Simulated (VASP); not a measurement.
A run of VASP 6.6.1:

Contents of INCAR:

```
ALGO = Normal
EDIFF = 1E-6
ENCUT = 520
GGA = PE
GGA_COMPAT = False
ISIF = 2
ISMEAR = -1
LASPH = True
LCHARG = False
LREAL = Auto
LWAVE = False
NBANDS = 82
NELECT = 120.0
NELM = 120
PREC = Accurate
SIGMA = 0.01
```

KPOINTS

```
k-points
0
Gamma
  1 1 1
```

The input POSCAR:

```
Mg16O15
1.0
   -4.2543812300      4.2543812300      4.2543812300
    4.2543812300     -4.2543812300      4.2543812300
    4.2543812300      4.2543812300     -4.2543812300
Mg O
16 15
Direct
    0.0099241224      0.0084713847      0.0081874421
   -0.0023856583      0.2498578389      0.7493660835
    0.0115136602      0.5033514592      0.5030659888
   -0.0023988212      0.7496560199      0.2495909376
    0.2460116862     -0.0018706598      0.7501276513
    0.2435099123      0.2280278723      0.5157381018
    0.2434633720      0.5160010073      0.2277663772
    0.2460309604      0.7503872661     -0.0021072395
    0.4990021780      0.0004800933      0.5002584124
    0.4930386786      0.2312913316      0.2310371231
    0.4989925409      0.5005445880      0.0002108415
    0.4912509921      0.7619661532      0.7617198189
    0.7365236754     -0.0117336687      0.2496788470
    0.7364793681      0.2499411648     -0.0120412340
    0.7710891015      0.5038209752      0.7684980079
    0.7710887489      0.7687774845      0.5035413810
   -0.0073050576     -0.0002451590      0.4949146271
    0.1237298614      0.3161747684      0.3157307555
   -0.0072802596      0.4951777676     -0.0004764500
   -0.0106174077      0.7455375596      0.7452537346
    0.2526050069     -0.0067545663      0.2473893248
    0.2525773883      0.2476966551     -0.0069828016
    0.2528571000      0.5075085854      0.7636968396
    0.2528291288      0.7638962811      0.5071721088
    0.5068306960      0.0041587716      0.0038785899
    0.5049945888      0.2597221406      0.7473666153
    0.5049648548      0.7476149475      0.2594497156
    0.7467162269     -0.0048264363      0.7518489357
    0.7465132597      0.2531841746      0.4961649852
    0.7465178432      0.4964401133      0.2529030526
    0.7467109383      0.7521220659     -0.0051100263
```

Potentials or basis: VASP PAW PBE potentials, release 64 (Mg, O).

Run with:

```bash
$ cat potpaw_PBE.64/Mg/POTCAR potpaw_PBE.64/O/POTCAR > POTCAR
$ mpirun -np 1 vasp_gam > vasp.out
```

Hardware: 1 thread of Intel(R) Xeon(R) Platinum 8488C (Sapphire Rapids), with other jobs on the host.

Task: How long does it take, and how much memory?

Result: It took 85 s on 1 thread of Intel(R) Xeon(R) Platinum 8488C (Sapphire Rapids), on a shared host, peak memory 0.39 GiB. Counts: scf iterations 16, k points 1.
